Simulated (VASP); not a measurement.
**CrTeSe: single point with r2SCAN**

The system is CrTeSe, a slab with vacuum.

```
Cr Se Te
1.0
     3.35154    0.00000    0.00000
    -1.67577    2.90252    0.00000
     0.00000    0.00000   30.75283
Cr Se Te
1 1 1
Direct
  0.33333 0.66667 0.29549
  0.66667 0.33333 0.34386
  0.66667 0.33333 0.23861
```

```json
{"Program": "VASP 6.6.1", "Task": "single point", "Functional": "r2SCAN", "Potentials or basis": "VASP PAW PBE potentials, release 64 (Cr_pv, Se, Te)", "Cutoff": "520 eV", "k mesh": "12 × 12 × 1", "Occupations": "gaussian, width 0.01 eV", "Spin": "no spin polarisation"}
```

```yaml
Largest_force: 0.006 eV/Å
Band_gap_on_the_k_mesh: 0.59 eV (least direct gap 0.66 eV)
```

Forces on the atoms (eV/Å):
```
Cr   0.000  0.000  0.004
Se   0.000  0.000  0.002
Te   0.000  0.000 -0.006
```

Levels at points of the mesh, in eV from the valence-band top:
```
           k point  band 9  band 10  band 11  band 12  band 13  band 14  band 15  band 16
(0.00, 0.00, 0.00)   -1.82    -0.80    -0.80     0.00     2.67     2.67     3.63     3.64
(0.50, 0.00, 0.00)   -2.32    -1.57    -0.77    -0.61     0.86     1.04     2.74     3.11
```

Run time: 28 min on 1 thread of Oxide Virtual Turin-like Processor, on a shared host, peak memory 0.53 GiB.

Caveat: semilocal functionals underestimate gaps, and a narrow one can read as zero; the PAW data sets were made with another functional, which shifts forces and pressure a little; spin-orbit coupling is left out, which moves the levels of the heavy elements. Spin polarisation is off, so any magnetic state and its effect on volume and gap are missing.
